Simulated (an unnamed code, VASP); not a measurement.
**Zr2CdF6 in VASP and in the unnamed code**

Contents of INCAR:

```
PREC = Accurate ; ENCUT = 700
EDIFF = 1E-6 ; ISMEAR = 0
SIGMA = 0.1 ; LREAL = F
LASPH = T ; NELM = 200
ALGO = Normal ; ISIF = 2
LWAVE = F ; LCHARG = F
ISPIN = 2 ; MAGMOM = 1 1 0 0 0 0 0 0 0
LORBIT = 11 ; LMAXMIX = 4
GGA = PE ; NBANDS = 57
GGA_COMPAT = F
```

The input KPOINTS:

```
regular mesh
0
Gamma
  4 4 4
```

Contents of POSCAR:

```
Zr2CdF6
1.0
    0.0000000000      3.9469592647      3.9469592647
    3.9469592647      0.0000000000      3.9469592647
    3.9469592647      3.9469592647      0.0000000000
Zr Cd F
2 1 6
Direct
    0.2500000000      0.2500000000      0.2500000000
    0.7500000000      0.7500000000      0.7500000000
    0.0000000000      0.0000000000      0.0000000000
    0.7301908273      0.2698091727      0.2698091727
    0.2698091727      0.7301908273      0.7301908273
    0.2698091727      0.7301908273      0.2698091727
    0.7301908273      0.2698091727      0.7301908273
    0.2698091727      0.2698091727      0.7301908273
    0.7301908273      0.7301908273      0.2698091727
```

Input for the unnamed code:

```yaml
crystal:
  lattice:
    - [0.0, 3.9469592647, 3.9469592647]
    - [3.9469592647, 0.0, 3.9469592647]
    - [3.9469592647, 3.9469592647, 0.0]
  atoms:
    - { symbol: Zr, position: [0.25, 0.25, 0.25], spin: 1.0 }
    - { symbol: Zr, position: [0.75, 0.75, 0.75], spin: 1.0 }
    - { symbol: Cd, position: [0.0, 0.0, 0.0] }
    - { symbol: F, position: [0.7301908273, 0.2698091727, 0.2698091727] }
    - { symbol: F, position: [0.2698091727, 0.7301908273, 0.7301908273] }
    - { symbol: F, position: [0.2698091727, 0.7301908273, 0.2698091727] }
    - { symbol: F, position: [0.7301908273, 0.2698091727, 0.7301908273] }
    - { symbol: F, position: [0.2698091727, 0.2698091727, 0.7301908273] }
    - { symbol: F, position: [0.7301908273, 0.7301908273, 0.2698091727] }
basis:
  ecutwfc: 420
kpoints:
  mp_grid: { grid: [4, 4, 4] }
hamiltonian:
  xc: pbe
scf:
  occupations: { method: gaussian, width: 0.1 }
  lower_state_search: "off"
output:
  forces: true
  stress: true
  eigenvalues: true
  populations: true
magnetization:
  spin_polarized: true
```

Alike in both runs: task single point; functional PBE; k mesh 4 × 4 × 4; occupations gaussian, width 0.1 eV; collinear spin.

```csv
,VASP,unnamed code
version,VASP 6.6.1,unnamed code
potentials or method,"VASP PAW PBE potentials, release 64 (Zr_sv, Cd_sv_GW, F)","scalar-relativistic, plane waves, PAW"
plane-wave cutoff (eV),700,420
valence electrons in the cell,86,86
```

|  | VASP | unnamed code | unnamed code less VASP |
| --- | --- | --- | --- |
| gap on the k mesh at the Fermi level (eV) | none | none | - |
| pressure (GPa) | 1.2 | 1.5 | +0.25 |
| rms of the force components (eV/Å) | 0.019 | 0.011 | -0.0077 |
| net moment per atom (μB) | 0.44 | 0.44 | 0.000 |
| size of the moment on the site where the two differ most (μB) | 1.35 | 1.22 | -0.128 |

Site moments also hang on the region over which each program counts them. Atom by atom the forces differ by 0.008 eV/Å (rms over components). A gap of «none» marks a metal or a gap that the smearing closes.

Time and hardware:

- unnamed code: 12 s of wall time on 1 thread of an Arm Neoverse V2, started by `dft run input.yaml --threads 1 --pin off --max-ram 2048MiB --backend cpu --events-out ev --progress --plain --runs-dir out`.

Each time is that of a single run on a shared host, so it is rough. A run may also have computed things that aren't shown. The unnamed code was a development build.
